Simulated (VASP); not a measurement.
# SnTe (Fm-3m) in VASP: single point with r2SCAN

Aim: the single point of SnTe with r2SCAN.

All numbers are computed with VASP 6.6.1; they aren't measurements. Logs are shortened: lines on timing, memory, paths and dates and some standing lists are left out, and cuts for length are marked.

## 1. The cell of the first run

The structure is cubic, space group Fm-3m (No. 225). The conventional cell has a = 6.306 Å, b = 6.306 Å, c = 6.306 Å, α = 90.00°, β = 90.00°, γ = 90.00°. Sn (site symmetry m-3m) has 6 Te at 3.15 Å within 4.1 Å. Te (site symmetry m-3m) has 6 Sn at 3.15 Å within 4.1 Å.

## 2. Single point, r2SCAN (strain -1.1%)

POSCAR

```
SnTe
1.0
    0.0000000000      3.1529719749      3.1529719749
    3.1529719749      0.0000000000      3.1529719749
    3.1529719749      3.1529719749      0.0000000000
Sn Te
1 1
Direct
    0.0000000000      0.0000000000      0.0000000000
    0.5000000000      0.5000000000      0.5000000000
```

INCAR.step1

```
ALGO = Normal
EDIFF = 1E-5
ENCUT = 550
GGA = PE
GGA_COMPAT = False
ISMEAR = -1
LASPH = True
LCHARG = False
LREAL = False
LWAVE = True
NBANDS = 17
NELM = 120
PREC = Accurate
SIGMA = 0.02
```

INCAR.step2

```
ALGO = Normal
EDIFF = 1E-6
ENCUT = 550
GGA_COMPAT = False
ISIF = 2
ISMEAR = -1
ISTART = 1
LASPH = True
LCHARG = True
LELF = True
LMIXTAU = True
LREAL = False
LVHAR = True
LWAVE = False
METAGGA = R2SCAN
NBANDS = 17
NELM = 120
PREC = Accurate
SIGMA = 0.02
```

KPOINTS

```
k-points
0
Gamma
  8 8 8
```

Potentials or basis: VASP PAW PBE potentials, release 64 (Sn_d, Te).

On the command line:

```console
$ cat potpaw_PBE.64/Sn_d/POTCAR potpaw_PBE.64/Te/POTCAR > POTCAR
$ cp INCAR.step1 INCAR
$ mpirun -np 1 vasp_std > vasp.out
$ cp INCAR.step2 INCAR
$ mpirun -np 1 vasp_std > vasp.out
```

OUTCAR:

```text
EDIFF = 1E-6
   ENCUT = 550
   ISIF = 2
   ISMEAR = -1
   ISTART = 1
   LASPH = True
   LREAL = False
   METAGGA = R2SCAN
   NELM = 120
   PREC = Accurate

 ion  position               nearest neighbor table
   1  0.000  0.000  0.000-   2 3.15   2 3.15   2 3.15   2 3.15   2 3.15   2 3.15
   2  0.500  0.500  0.500-   1 3.15   1 3.15   1 3.15   1 3.15   1 3.15   1 3.15

  LATTYP: Found a face centered cubic cell.
 ALAT       =     6.3059439498

  Lattice vectors:

 A1 = (   0.0000000000,   3.1529719749,   3.1529719749)
 A2 = (   3.1529719749,   0.0000000000,   3.1529719749)
 A3 = (   3.1529719749,   3.1529719749,   0.0000000000)

Analysis of symmetry for initial positions (statically):
=====================================================================
 Subroutine PRICEL returns:
 Original cell was already a primitive cell.

 Routine SETGRP: Setting up the symmetry group for a
 face centered cubic supercell.

 Subroutine GETGRP returns: Found 48 space group operations
 (whereof 48 operations were pure point group operations)
 out of a pool of 48 trial point group operations.

The static configuration has the point symmetry O_h .

Analysis of symmetry for dynamics (positions and initial velocities):
=====================================================================
 Subroutine PRICEL returns:
 Original cell was already a primitive cell.

 Routine SETGRP: Setting up the symmetry group for a
 face centered cubic supercell.

 Subroutine GETGRP returns: Found 48 space group operations
 (whereof 48 operations were pure point group operations)
 out of a pool of 48 trial point group operations.

The dynamic configuration has the point symmetry O_h .

 Subroutine INISYM returns: Found 48 space group operations
 (whereof 48 operations are pure point group operations),
 and found     1 'primitive' translations

----------------------------------------------------------------------------------------

                                     Primitive cell

  volume of cell :      62.6889

  direct lattice vectors                    reciprocal lattice vectors
     0.000000000  3.152971975  3.152971975    -0.158580541  0.158580541  0.158580541
     3.152971975  0.000000000  3.152971975     0.158580541 -0.158580541  0.158580541
     3.152971975  3.152971975  0.000000000     0.158580541  0.158580541 -0.158580541

  length of vectors
     4.458975729  4.458975729  4.458975729     0.274669553  0.274669553  0.274669553

  position of ions in fractional coordinates (direct lattice)
     0.000000000  0.000000000  0.000000000
     0.500000000  0.500000000  0.500000000

  ion indices of the primitive-cell ions
   primitive index   ion index
                 1           1
                 2           2

----------------------------------------------------------------------------------------

 KPOINTS: k-points

Automatic generation of k-mesh.
 Grid dimensions read from file:
 generate k-points for:    8    8    8

 Generating k-lattice:

  Cartesian coordinates                     Fractional coordinates (reciprocal lattice)
    -0.019822568  0.019822568  0.019822568     0.125000000  0.000000000  0.000000000
     0.019822568 -0.019822568  0.019822568     0.000000000  0.125000000  0.000000000
     0.019822568  0.019822568 -0.019822568     0.000000000  0.000000000  0.125000000

  Length of vectors
     0.034333694  0.034333694  0.034333694

  Shift w.r.t. Gamma in fractional coordinates (k-lattice)
     0.000000000  0.000000000  0.000000000

 Subroutine IBZKPT returns following result:
 ===========================================

 Found     29 irreducible k-points:

 Following reciprocal coordinates:
            Coordinates               Weight
  0.000000  0.000000  0.000000      1.000000
  0.125000  0.000000  0.000000      8.000000
  0.250000  0.000000  0.000000      8.000000
  0.375000  0.000000  0.000000      8.000000
  0.500000  0.000000  0.000000      4.000000
  0.125000  0.125000  0.000000      6.000000
[... 16 lines left out ...]
  0.500000  0.250000  0.125000     48.000000
 -0.375000  0.250000  0.125000     24.000000
 [... further k-points ...]
   k-points           NKPTS =     29   k-points in BZ     NKDIM =     29   number of bands    NBANDS=     17
   number of dos      NEDOS =    301   number of ions     NIONS =      2
   total plane-waves  NPLWV =  46656
   dimension x,y,z NGX =    36 NGY =   36 NGZ =   36
   dimension x,y,z NGXF=    72 NGYF=   72 NGZF=   72
   ions per type =               1   1
   NGX,Y,Z   is equivalent  to a cutoff of  13.42, 13.42, 13.42 a.u.
   NGXF,Y,Z  is equivalent  to a cutoff of  26.84, 26.84, 26.84 a.u.
 SYSTEM =  unknown system
   PREC   = accura    normal or accurate (medium, high low for compatibility)
   ISTART =      1    job   : 0-new  1-cont  2-samecut
   ICHARG =      0    charge: 1-file 2-atom 10-const
   ISPIN  =      1    spin polarized calculation?
   LNONCOLLINEAR =      F non collinear calculations
   LSORBIT =      F    spin-orbit coupling
   LASPH  =      T    aspherical Exc in radial PAW
   ENCUT  =  550.0 eV  40.42 Ry    6.36 a.u.   8.53  8.53  8.53*2*pi/ulx,y,z
   NELM   =    120;   NELMIN=  2; NELMDL=  0     # of ELM steps
   EDIFF  = 0.1E-05   stopping-criterion for ELM
   LREAL  =      F    real-space projection
   EDIFFG = 0.1E-04   stopping-criterion for IOM
   NSW    =      0    number of steps for IOM
   IBRION =     -1    ionic relax: 0-MD 1-quasi-New 2-CG
   NFREE  =      0    steps in history (QN), initial steepest desc. (CG)
   ISIF   =      2    stress and relaxation
   ISYM   =      2    0-nonsym 1-usesym 2-fastsym
   POTIM  = 0.5000    time-step for ionic-motion
   TEBEG  =    0.0;   TEEND  =   0.0 temperature during run
   PSTRESS=    0.0 pullay stress
   NELECT =      20.0000    total number of electrons
   NUPDOWN=      -1.0000    fix difference up-down
   EMIN   =  10.00;   EMAX   =-10.00  energy-range for DOS
   EFERMI =   0.00;   METHOD = LEGACY
   ISMEAR =    -1;   SIGMA  =   0.02  broadening in eV -4-tet -1-fermi 0-gaus
   EFERMI_NEDOS =   21; number of points for ismear=-14 and -15
   IALGO  =     38    algorithm
   IMIX   =      4    mixing-type and parameters
     AMIX     =   0.40;   BMIX     =  1.00
     AMIX_MAG =   1.60;   BMIX_MAG =  1.00
  volume/ion in A,a.u.               =      31.34       211.52
  Fermi-wavevector in a.u.,A,eV,Ry     =   1.118634  2.113912 17.025545  1.251342
  Thomas-Fermi vector in A             =   2.255267
   LORBIT       =      0    0 simple, 1 ext, 2 COOP (PROOUT), +10 PAW based schemes
   METAGGA = R2SCAN    functional components
   LHFCALC =     F    Hartree Fock is set to
   AEXX    =    0.0000 exact exchange contribution
   IVDW    =     0    specifies the selected vdW correction
   LEPSILON=     F    determine dielectric tensor
   LRPA    =     F    only Hartree local field effects (RPA)
 non-spin polarized calculation
  energy-cutoff  :      550.00
  volume of cell :       62.69
 maximum number of plane-waves:      1856
 NGX is ok and might be reduce to    36

 number of electron      19.9999999 magnetization

 Free energy of the ion-electron system (eV)
  ---------------------------------------------------
  ext. energy  EPLUGINS =         0.00000000
  ---------------------------------------------------
  free energy    TOTEN  =       -50.67679471 eV

  energy without entropy =      -50.67642122  energy(sigma->0) =      -50.67660796

 E-fermi :   7.0955     XC(G=0): -10.0579

 val. band max:        7.0770113023   @ k =   0.5000   0.0000   0.0000
 cond. band min:       7.1141012315   @ k =   0.5000   0.0000   0.0000
 fundamental gap:      0.0370899291
 Fermi energy:         7.0955426194

 k-point     1 :       0.0000    0.0000    0.0000
  band No.  band energies     occupation
      1     -15.7675      2.00000
      2     -15.7675      2.00000
      3     -15.7568      2.00000
      4     -15.7568      2.00000
      5     -15.7568      2.00000
      6      -6.4906      2.00000
[... 9 lines left out ...]
     16      11.9616      0.00000
     17      14.0303      0.00000

 k-point     2 :       0.1250    0.0000    0.0000
  band No.  band energies     occupation
      1     -15.7683      2.00000
      2     -15.7683      2.00000
      3     -15.7565      2.00000
      4     -15.7559      2.00000
      5     -15.7559      2.00000
      6      -6.3519      2.00000
[... 9 lines left out ...]
     16      12.2934      0.00000
     17      15.0544      0.00000

 k-point     3 :       0.2500    0.0000    0.0000
  band No.  band energies     occupation
      1     -15.7703      2.00000
      2     -15.7703      2.00000
      3     -15.7559      2.00000
      4     -15.7535      2.00000
      5     -15.7535      2.00000
      6      -5.9608      2.00000
[... 9 lines left out ...]
     16      13.2137      0.00000
     17      17.1592      0.00000

 k-point     4 :       0.3750    0.0000    0.0000
  band No.  band energies     occupation
      1     -15.7725      2.00000
      2     -15.7725      2.00000
      3     -15.7553      2.00000
      4     -15.7509      2.00000
      5     -15.7509      2.00000
      6      -5.4336      2.00000
[... 9 lines left out ...]
     16      14.6430      0.00000
     17      17.7784      0.00000
[... 343 lines left out ...]
      1     -15.7756      2.00000
      2     -15.7676      2.00000
      3     -15.7570      2.00000
      4     -15.7514      2.00000
      5     -15.7511      2.00000
      6      -5.6427      2.00000
[... 9 lines left out ...]
     16      15.4103      0.00000
     17      15.6314      0.00000

 k-point    23 :       0.5000    0.2500    0.1250
  band No.  band energies     occupation
      1     -15.7771      2.00000
      2     -15.7695      2.00000
      3     -15.7553      2.00000
      4     -15.7508      2.00000
      5     -15.7492      2.00000
      6      -5.1821      2.00000
[... 9 lines left out ...]
     16      15.6144      0.00000
     17      17.0238      0.00000

 k-point    24 :      -0.3750    0.2500    0.1250
  band No.  band energies     occupation
      1     -15.7774      2.00000
      2     -15.7706      2.00000
      3     -15.7537      2.00000
      4     -15.7516      2.00000
      5     -15.7482      2.00000
      6      -4.9361      2.00000
[... 9 lines left out ...]
     16      16.7380      0.00000
     17      16.9917      0.00000

 [... further k-points ...]

------------------------ aborting loop because EDIFF is reached ----------------------------------------

  FORCE on cell =-STRESS in cart. coord.  units (eV):
  Direction    XX          YY          ZZ          XY          YZ          ZX
  --------------------------------------------------------------------------------------
  -------------------------------------------------------------------------------------
  Total        0.5953536      0.5953536      0.5953536      0.0000000     -0.0000000      0.0000000
  in kB       15.2158154     15.2158154     15.2158154      0.0000000     -0.0000000      0.0000000
  external PRESSURE =      15.2158154 kB  Pullay stress =       0.0000000 kB

 VOLUME and BASIS-vectors are now :
 -----------------------------------------------------------------------------
  energy-cutoff  :      550.00
  volume of cell :       62.69
      direct lattice vectors                 reciprocal lattice vectors
     0.000000000  3.152971975  3.152971975    -0.158580541  0.158580541  0.158580541
     3.152971975  0.000000000  3.152971975     0.158580541 -0.158580541  0.158580541
     3.152971975  3.152971975  0.000000000     0.158580541  0.158580541 -0.158580541

 POSITION                                       TOTAL-FORCE (eV/Angst)
 -----------------------------------------------------------------------------------
      0.00000      0.00000      0.00000         0.000000     -0.000000     -0.000000
      3.15297      3.15297      3.15297        -0.000000      0.000000      0.000000
 -----------------------------------------------------------------------------------
    total drift:                               -0.000000      0.000000      0.000000

  FREE ENERGIE OF THE ION-ELECTRON SYSTEM (eV)
  ---------------------------------------------------
  free  energy   TOTEN  =       -50.6767947066 eV

  energy  without entropy=      -50.6764212171  energy(sigma->0) =      -50.67660796
```

It took 99 s on 1 thread of Intel Xeon (Emerald Rapids), shared host; peak memory 0.23 GiB.

Results:

```
Free energy            : -50.6768 eV
Pressure               : 1.5 GPa
Band gap on the k mesh : 0.04 eV
```

Levels at points of the mesh, in eV from the valence-band top:
```
           k point  band 6  band 7  band 8  band 9  band 10  band 11  band 12  band 13  band 14  band 15
(0.00, 0.00, 0.00)  -13.57   -4.83   -2.57   -2.57    -2.57     3.35     3.35     3.35     4.88     4.88
(0.50, 0.00, 0.00)  -12.21   -8.88   -2.20   -2.20     0.00     0.04     0.20     0.20     8.13     9.02
(0.50, 0.50, 0.00)  -11.88   -6.85   -6.05   -4.20    -4.20     2.24     5.02     5.02     6.62     9.10
```

Caveat: the cell differs from its parent crystal (strain -1.1%); semilocal functionals underestimate gaps, and a narrow one can read as zero; the PAW data sets were made with another functional, which shifts forces and pressure a little; spin-orbit coupling is left out, which moves the levels of the heavy elements.
